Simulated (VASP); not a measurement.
# Mn (Fd-3m) in VASP: a series of runs

Mn is run at these levels: revPBE; tasks: single point.

All numbers are computed with VASP 6.6.1; they aren't measurements. Logs are shortened: lines on timing, memory, paths and dates and some standing lists are left out, and cuts for length are marked.

**1. The cell of the first run**

The structure is cubic, space group Fd-3m (No. 227). The conventional cell has a = 4.845 Å, b = 4.845 Å, c = 4.845 Å, α = 90.00°, β = 90.00°, γ = 90.00°. Within 2.8 Å of Mn (site symmetry -43m) lie 4 Mn at 2.10 Å.

**2. Single point, revPBE (volume scaled by 0.92)**

Contents of INCAR:

```
SYSTEM = Mn
ALGO = Normal
EDIFF = 1E-6
ENCUT = 520
GGA = RE
ISIF = 2
ISMEAR = -1
LASPH = .True.
LCHARG = .True.
LELF = .True.
LREAL = .False.
LVHAR = .True.
LWAVE = .False.
NBANDS = 20
NELM = 80
PREC = Accurate
SIGMA = 0.1
```

Contents of KPOINTS:

```
k-points
0
Gamma
  12 12 12
  0 0 0
```

Contents of POSCAR:

```
Mn
1.0
    0.0000000000      2.4227102072      2.4227102072
    2.4227102072      0.0000000000      2.4227102072
    2.4227102072      2.4227102072      0.0000000000
Mn
2
Direct
    0.1250000000      0.1250000000      0.1250000000
    0.8750000000      0.8750000000      0.8750000000
```

Potentials or basis: VASP PAW PBE potentials, release 64 (Mn_pv).

On the command line:

```sh
$ cat potpaw_PBE.64/Mn_pv/POTCAR > POTCAR
$ mpirun -np 1 vasp_std > vasp.out
```

OUTCAR:

```text
SYSTEM = Mn
   EDIFF = 1E-6
   ENCUT = 520
   GGA = RE
   ISIF = 2
   ISMEAR = -1
   LASPH = .True.
   LREAL = .False.
   NELM = 80
   PREC = Accurate

 ion  position               nearest neighbor table
   1  0.125  0.125  0.125-   2 2.10   2 2.10   2 2.10   2 2.10
   2  0.875  0.875  0.875-   1 2.10   1 2.10   1 2.10   1 2.10

  LATTYP: Found a face centered cubic cell.
 ALAT       =     4.8454204144

  Lattice vectors:

 A1 = (   0.0000000000,   2.4227102072,   2.4227102072)
 A2 = (   2.4227102072,   0.0000000000,   2.4227102072)
 A3 = (   2.4227102072,   2.4227102072,   0.0000000000)

Analysis of symmetry for initial positions (statically):
=====================================================================
 Subroutine PRICEL returns:
 Original cell was already a primitive cell.

 Routine SETGRP: Setting up the symmetry group for a
 face centered cubic supercell.

 Subroutine GETGRP returns: Found 48 space group operations
 (whereof 12 operations were pure point group operations)
 out of a pool of 48 trial point group operations.

The static configuration has the point symmetry D_3d.
 The point group associated with its full space group is O_h .

Analysis of symmetry for dynamics (positions and initial velocities):
=====================================================================
 Subroutine PRICEL returns:
 Original cell was already a primitive cell.

 Routine SETGRP: Setting up the symmetry group for a
 face centered cubic supercell.

 Subroutine GETGRP returns: Found 48 space group operations
 (whereof 12 operations were pure point group operations)
 out of a pool of 48 trial point group operations.

The dynamic configuration has the point symmetry D_3d.
 The point group associated with its full space group is O_h .

 Subroutine INISYM returns: Found 48 space group operations
 (whereof 12 operations are pure point group operations),
 and found     1 'primitive' translations

----------------------------------------------------------------------------------------

                                     Primitive cell

  volume of cell :      28.4403

  direct lattice vectors                    reciprocal lattice vectors
     0.000000000  2.422710207  2.422710207    -0.206380441  0.206380441  0.206380441
     2.422710207  0.000000000  2.422710207     0.206380441 -0.206380441  0.206380441
     2.422710207  2.422710207  0.000000000     0.206380441  0.206380441 -0.206380441

  length of vectors
     3.426229633  3.426229633  3.426229633     0.357461409  0.357461409  0.357461409

  position of ions in fractional coordinates (direct lattice)
     0.125000000  0.125000000  0.125000000
     0.875000000  0.875000000  0.875000000

  ion indices of the primitive-cell ions
   primitive index   ion index
                 1           1
                 2           2

----------------------------------------------------------------------------------------

 KPOINTS: k-points

Automatic generation of k-mesh.
 Grid dimensions read from file:
 generate k-points for:   12   12   12

 Generating k-lattice:

  Cartesian coordinates                     Fractional coordinates (reciprocal lattice)
    -0.017198370  0.017198370  0.017198370     0.083333333  0.000000000  0.000000000
     0.017198370 -0.017198370  0.017198370     0.000000000  0.083333333  0.000000000
     0.017198370  0.017198370 -0.017198370     0.000000000  0.000000000  0.083333333

  Length of vectors
     0.029788451  0.029788451  0.029788451

  Shift w.r.t. Gamma in fractional coordinates (k-lattice)
     0.000000000  0.000000000  0.000000000

 Subroutine IBZKPT returns following result:
 ===========================================

 Found     72 irreducible k-points:

 Following reciprocal coordinates:
            Coordinates               Weight
  0.000000  0.000000  0.000000      1.000000
  0.083333  0.000000  0.000000      8.000000
  0.166667  0.000000  0.000000      8.000000
  0.250000  0.000000  0.000000      8.000000
  0.333333  0.000000  0.000000      8.000000
  0.416667  0.000000  0.000000      8.000000
[... 16 lines left out ...]
  0.500000  0.166667  0.000000     24.000000
 -0.416667  0.166667  0.000000     24.000000
 [... further k-points ...]
   k-points           NKPTS =     72   k-points in BZ     NKDIM =     72   number of bands    NBANDS=     20
   number of dos      NEDOS =    301   number of ions     NIONS =      2
   total plane-waves  NPLWV =  21952
   dimension x,y,z NGX =    28 NGY =   28 NGZ =   28
   dimension x,y,z NGXF=    56 NGYF=   56 NGZF=   56
   ions per type =               2
   NGX,Y,Z   is equivalent  to a cutoff of  13.59, 13.59, 13.59 a.u.
   NGXF,Y,Z  is equivalent  to a cutoff of  27.17, 27.17, 27.17 a.u.
 SYSTEM =  Mn
   PREC   = accura    normal or accurate (medium, high low for compatibility)
   ISTART =      0    job   : 0-new  1-cont  2-samecut
   ICHARG =      2    charge: 1-file 2-atom 10-const
   ISPIN  =      1    spin polarized calculation?
   LNONCOLLINEAR =      F non collinear calculations
   LSORBIT =      F    spin-orbit coupling
   LASPH  =      T    aspherical Exc in radial PAW
   ENCUT  =  520.0 eV  38.22 Ry    6.18 a.u.   6.37  6.37  6.37*2*pi/ulx,y,z
   NELM   =     80;   NELMIN=  2; NELMDL= -5     # of ELM steps
   EDIFF  = 0.1E-05   stopping-criterion for ELM
   LREAL  =      F    real-space projection
   EDIFFG = 0.1E-04   stopping-criterion for IOM
   NSW    =      0    number of steps for IOM
   IBRION =     -1    ionic relax: 0-MD 1-quasi-New 2-CG
   NFREE  =      0    steps in history (QN), initial steepest desc. (CG)
   ISIF   =      2    stress and relaxation
   ISYM   =      2    0-nonsym 1-usesym 2-fastsym
   POTIM  = 0.5000    time-step for ionic-motion
   TEBEG  =    0.0;   TEEND  =   0.0 temperature during run
   PSTRESS=    0.0 pullay stress
   NELECT =      26.0000    total number of electrons
   NUPDOWN=      -1.0000    fix difference up-down
   EMIN   =  10.00;   EMAX   =-10.00  energy-range for DOS
   EFERMI =   0.00;   METHOD = LEGACY
   ISMEAR =    -1;   SIGMA  =   0.10  broadening in eV -4-tet -1-fermi 0-gaus
   EFERMI_NEDOS =   21; number of points for ismear=-14 and -15
   IALGO  =     38    algorithm
   IMIX   =      4    mixing-type and parameters
     AMIX     =   0.40;   BMIX     =  1.00
     AMIX_MAG =   1.60;   BMIX_MAG =  1.00
  volume/ion in A,a.u.               =      14.22        95.96
  Fermi-wavevector in a.u.,A,eV,Ry     =   1.588868  3.002525 34.347928  2.524501
  Thomas-Fermi vector in A             =   2.687805
   LORBIT       =      0    0 simple, 1 ext, 2 COOP (PROOUT), +10 PAW based schemes
   GGA     = RE    functional components
   LHFCALC =     F    Hartree Fock is set to
   AEXX    =    0.0000 exact exchange contribution
   IVDW    =     0    specifies the selected vdW correction
   LEPSILON=     F    determine dielectric tensor
   LRPA    =     F    only Hartree local field effects (RPA)
 non-spin polarized calculation
  energy-cutoff  :      520.00
  volume of cell :       28.44
 maximum number of plane-waves:       779
 NGX is ok and might be reduce to    28
   NGX = 13   NGY = 13   NGZ = 13

 number of electron      26.0000024 magnetization

 Free energy of the ion-electron system (eV)
  ---------------------------------------------------
  ext. energy  EPLUGINS =         0.00000000
  ---------------------------------------------------
  free energy    TOTEN  =       -14.29838464 eV

  energy without entropy =      -14.23486059  energy(sigma->0) =      -14.26662261

 E-fermi :   6.8622     XC(G=0): -11.9524

 val. band max:        6.8515805871   @ k =  -0.2500   0.2500   0.0000
 cond. band min:       6.8677315368   @ k =  -0.4167   0.4167   0.0000
 fundamental gap:      0.0161509497
 Fermi energy:         6.8621931142

 k-point     1 :       0.0000    0.0000    0.0000
  band No.  band energies     occupation
      1     -41.1612      2.00000
      2     -41.1612      2.00000
      3     -41.1612      2.00000
      4     -40.3137      2.00000
      5     -40.3137      2.00000
      6     -40.3137      2.00000
[... 12 lines left out ...]
     19      21.9317      0.00000
     20      21.9317      0.00000

 k-point     2 :       0.0833    0.0000    0.0000
  band No.  band energies     occupation
      1     -41.1687      2.00000
      2     -41.1687      2.00000
      3     -41.1613      2.00000
      4     -40.3152      2.00000
      5     -40.3061      2.00000
      6     -40.3061      2.00000
[... 12 lines left out ...]
     19      21.2295      0.00000
     20      21.2295      0.00000

 k-point     3 :       0.1667    0.0000    0.0000
  band No.  band energies     occupation
      1     -41.1887      2.00000
      2     -41.1887      2.00000
      3     -41.1619      2.00000
      4     -40.3189      2.00000
      5     -40.2859      2.00000
      6     -40.2859      2.00000
[... 12 lines left out ...]
     19      20.4382      0.00000
     20      20.4382      0.00000

 k-point     4 :       0.2500    0.0000    0.0000
  band No.  band energies     occupation
      1     -41.2147      2.00000
      2     -41.2147      2.00000
      3     -41.1631      2.00000
      4     -40.3234      2.00000
      5     -40.2597      2.00000
      6     -40.2597      2.00000
[... 12 lines left out ...]
     19      19.7610      0.00000
     20      19.7610      0.00000

 k-point     5 :       0.3333    0.0000    0.0000
  band No.  band energies     occupation
      1     -41.2393      2.00000
      2     -41.2393      2.00000
      3     -41.1652      2.00000
      4     -40.3271      2.00000
      5     -40.2348      2.00000
      6     -40.2348      2.00000
[... 12 lines left out ...]
     19      19.2215      0.00000
     20      19.2215      0.00000

 k-point     6 :       0.4167    0.0000    0.0000
  band No.  band energies     occupation
      1     -41.2565      2.00000
      2     -41.2565      2.00000
      3     -41.1671      2.00000
      4     -40.3293      2.00000
      5     -40.2174      2.00000
      6     -40.2174      2.00000
[... 12 lines left out ...]
     19      18.8625      0.00000
     20      18.8625      0.00000

 k-point     7 :       0.5000    0.0000    0.0000
  band No.  band energies     occupation
      1     -41.2627      2.00000
      2     -41.2627      2.00000
      3     -41.1679      2.00000
      4     -40.3300      2.00000
      5     -40.2112      2.00000
      6     -40.2112      2.00000
[... 12 lines left out ...]
     19      18.7351      0.00000
     20      18.7351      0.00000
[... 277 lines left out ...]
 k-point    20 :       0.2500    0.1667    0.0000
  band No.  band energies     occupation
      1     -41.2485      2.00000
      2     -41.2468      2.00000
      3     -41.0830      2.00000
      4     -40.4026      2.00000
      5     -40.2278      2.00000
      6     -40.2270      2.00000
[... 12 lines left out ...]
     19      17.2883      0.00000
     20      18.9391      0.00000

 k-point    21 :       0.3333    0.1667    0.0000
  band No.  band energies     occupation
      1     -41.2808      2.00000
      2     -41.2706      2.00000
      3     -41.0625      2.00000
      4     -40.4256      2.00000
      5     -40.2037      2.00000
      6     -40.1972      2.00000
[... 12 lines left out ...]
     19      16.7056      0.00000
     20      17.8901      0.00000

 k-point    22 :       0.4167    0.1667    0.0000
  band No.  band energies     occupation
      1     -41.3117      2.00000
      2     -41.2862      2.00000
      3     -41.0468      2.00000
      4     -40.4426      2.00000
      5     -40.1879      2.00000
      6     -40.1693      2.00000
[... 12 lines left out ...]
     19      16.4739      0.00000
     20      16.8505      0.00000

 k-point    23 :       0.5000    0.1667    0.0000
  band No.  band energies     occupation
      1     -41.3341      2.00000
      2     -41.2903      2.00000
      3     -41.0397      2.00000
      4     -40.4501      2.00000
      5     -40.1837      2.00000
      6     -40.1492      2.00000
[... 12 lines left out ...]
     19      16.0075      0.00000
     20      16.6549      0.00000

 k-point    24 :      -0.4167    0.1667    0.0000
  band No.  band energies     occupation
      1     -41.3425      2.00000
      2     -41.2818      2.00000
      3     -41.0445      2.00000
      4     -40.4448      2.00000
      5     -40.1919      2.00000
      6     -40.1417      2.00000
[... 12 lines left out ...]
     19      15.4555      0.00000
     20      17.2610      0.00000

 [... further k-points ...]
[... 5 lines left out ...]
  --------------------------------------------------------------------------------------
  -------------------------------------------------------------------------------------
  Total        2.5727658      2.5727658      2.5727658      0.0000000     -0.0000000      0.0000000
  in kB      144.9360520    144.9360520    144.9360520      0.0000000     -0.0000000      0.0000000
  external PRESSURE =     144.9360520 kB  Pullay stress =       0.0000000 kB

 VOLUME and BASIS-vectors are now :
 -----------------------------------------------------------------------------
  energy-cutoff  :      520.00
  volume of cell :       28.44
      direct lattice vectors                 reciprocal lattice vectors
     0.000000000  2.422710207  2.422710207    -0.206380441  0.206380441  0.206380441
     2.422710207  0.000000000  2.422710207     0.206380441 -0.206380441  0.206380441
     2.422710207  2.422710207  0.000000000     0.206380441  0.206380441 -0.206380441

 POSITION                                       TOTAL-FORCE (eV/Angst)
 -----------------------------------------------------------------------------------
      0.60568      0.60568      0.60568         0.000000      0.000000      0.000000
      4.23974      4.23974      4.23974        -0.000000     -0.000000     -0.000000
 -----------------------------------------------------------------------------------
    total drift:                                0.000000     -0.000000     -0.000000

  FREE ENERGIE OF THE ION-ELECTRON SYSTEM (eV)
  ---------------------------------------------------
  free  energy   TOTEN  =       -14.2983846352 eV

  energy  without entropy=      -14.2348605861  energy(sigma->0) =      -14.26662261
```

Wall time 18 s (1 thread of Intel Xeon 6975P-C (Granite Rapids), shared host); peak memory 0.17 GiB.

What came out:

- Free energy: -14.2984 eV
- Pressure: 14.5 GPa
- Band gap on the k mesh: zero (band 13 reaches 7.32 eV, above the bottom of band 14 at 6.59 eV)

Levels at points of the mesh, in eV from the Fermi level:
| k point | band 11 | band 12 | band 13 | band 14 | band 15 | band 16 |
| --- | --- | --- | --- | --- | --- | --- |
| (0.00, 0.00, 0.00) | -1.83 | -1.83 | 0.45 | 0.45 | 0.45 | 2.45 |
| (0.50, 0.00, 0.00) | -1.88 | -1.88 | -0.45 | 1.16 | 1.16 | 2.12 |
| (0.50, 0.50, 0.00) | -0.54 | -0.54 | 0.04 | 0.04 | 2.36 | 2.36 |

Caveat: the cell differs from its parent crystal (volume scaled by 0.92); the PAW data sets were made with another functional, which shifts forces and pressure a little; the run has no spin polarisation. Spin polarisation is off, so any magnetic state and its effect on volume and gap are missing.

**3. Single point, revPBE**

This run uses another cell than the first one, of 15.46 Å³/atom, 1.087 times its volume.

Contents of INCAR:

```
SYSTEM = Mn
PREC = Accurate
ENCUT = 520
EDIFF = 1E-7
ISMEAR = -1
SIGMA = 0.1
LREAL = .False.
LASPH = .True.
NELM = 100
ALGO = Normal
ISIF = 2
LWAVE = .False.
LCHARG = .True.
GGA = RE
LELF = .True.
LVHAR = .True.
NBANDS = 20
```

Contents of KPOINTS:

```
Automatic mesh
0
Gamma
  18 18 18
  0 0 0
```

Contents of POSCAR:

```
Mn
1.0
    0.0000000000      2.4909911999      2.4909911999
    2.4909911999      0.0000000000      2.4909911999
    2.4909911999      2.4909911999      0.0000000000
Mn
2
Direct
    0.1250000000      0.1250000000      0.1250000000
    0.8750000000      0.8750000000      0.8750000000
```

Potentials or basis: VASP PAW PBE potentials, release 64 (Mn_pv).

On the command line:

```sh
$ cat potpaw_PBE.64/Mn_pv/POTCAR > POTCAR
$ mpirun -np 1 vasp_std > vasp.out
```

Run time: 49 s. Hardware: 1 thread of Intel Xeon 6975P-C (Granite Rapids), shared host; peak memory 0.22 GiB.

The run converged. Its results:

```yaml
Free_energy: -14.4073 eV
Pressure: 0.5 GPa
Band_gap_on_the_k_mesh: zero (band 13 reaches 6.38 eV, above the bottom of band 14 at 5.70 eV)
```

Levels at points of the mesh, in eV from the Fermi level:
```
           k point  band 9  band 10  band 11  band 12  band 13  band 14  band 15  band 16  band 17  band 18
(0.00, 0.00, 0.00)   -2.04    -1.68    -1.68    -1.68     0.42     0.42     0.42     2.19     2.19    14.30
(0.50, 0.00, 0.00)   -1.92    -1.92    -1.70    -1.70    -0.49     1.04     1.04     1.91     1.91     3.31
(0.50, 0.50, 0.00)   -1.62    -1.62    -0.64    -0.64     0.07     0.07     2.12     2.12     3.46     3.46
```

Caveat: the PAW data sets were made with another functional, which shifts forces and pressure a little; the run has no spin polarisation. Spin polarisation is off, so any magnetic state and its effect on volume and gap are missing.

**4. Single point, revPBE, collinear spin, antiferromagnetic start (volume scaled by 0.88)**

Contents of INCAR:

```
SYSTEM = Mn
PREC = Accurate ; ENCUT = 520
EDIFF = 1E-6 ; ISMEAR = -1
SIGMA = 0.05 ; LREAL = .FALSE.
LASPH = .TRUE. ; NELM = 150
ALGO = Normal ; ISIF = 2
LWAVE = .FALSE. ; LCHARG = .FALSE.
ISPIN = 2 ; MAGMOM = 2.48 -2.48
LORBIT = 11 ; LMAXMIX = 4
GGA = RE ; NBANDS = 24
```

Contents of KPOINTS:

```
regular mesh
0
G
  12 12 12
  0 0 0
```

Contents of POSCAR:

```
Mn
1.0
    0.0000000000      2.5181344250      2.5181344250
    2.5181344250      0.0000000000      2.5181344250
    2.5181344250      2.5181344250      0.0000000000
Mn
2
Direct
    0.1250000000      0.1250000000      0.1250000000
    0.8750000000      0.8750000000      0.8750000000
```

On the command line:

```sh
$ cat potpaw_PBE.64/Mn_pv/POTCAR > POTCAR
$ mpirun -np 1 vasp_std > vasp.out
```

Run time: 80 s. Hardware: 1 thread of Intel Xeon Platinum 8488C (Sapphire Rapids), shared host; peak memory 0.21 GiB.

It converged, with:

```yaml
Free_energy: -14.6443 eV
Pressure: 7.9 GPa
Band_gap_on_the_k_mesh: zero (filled and empty bands overlap)
Net_moment: 0.00 μB per cell
Site_moments: Mn +2.05, -2.05 μB
Valence_electrons_inside_the_program's_atomic_spheres: Mn 11.95
```

Levels at points of the mesh, in eV from the Fermi level:
Spin up:
```tsv
k point	band 11	band 12	band 13	band 14	band 15	band 16
(0.00, 0.00, 0.00)	-2.42	-2.42	0.16	0.16	0.16	1.90
(0.50, 0.00, 0.00)	-2.35	-2.35	-1.10	0.72	0.72	1.64
(0.50, 0.50, 0.00)	-1.47	-1.29	-0.97	0.68	1.76	1.76
```
Spin down:
```csv
k point,band 11,band 12,band 13,band 14,band 15,band 16
"(0.00, 0.00, 0.00)",-2.42,-2.42,0.16,0.16,0.16,1.90
"(0.50, 0.00, 0.00)",-2.35,-2.35,-1.10,0.72,0.72,1.64
"(0.50, 0.50, 0.00)",-1.47,-1.29,-0.97,0.68,1.76,1.76
```

Caveat: the cell differs from its parent crystal (volume scaled by 0.88); the PAW data sets were made with another functional, which shifts forces and pressure a little.

**5. The runs side by side**

| spin | cell | k mesh | smearing | gap on the mesh (eV) | pressure (GPa) |
| --- | --- | --- | --- | --- | --- |
| off | a = 3.426 Å, angles 60.0°, 2 atoms | 12 × 12 × 12 | fermi-dirac 0.1 eV | none | 14.5 |
| off | a = 3.523 Å, angles 60.0°, 2 atoms | 18 × 18 × 18 | fermi-dirac 0.1 eV | none | 0.5 |
| collinear, antiferromagnetic start | a = 3.561 Å, angles 60.0°, 2 atoms | 12 × 12 × 12 | fermi-dirac 0.05 eV | none | 7.9 |

Alike in all rows: task single point; level revPBE; potentials or basis VASP PAW PBE potentials, release 64 (Mn_pv); cutoff (eV) 520.

Caveats: the PAW data sets were made with another functional, which shifts forces and pressure a little.

Absolute energies hang on the potentials; compare differences alone.
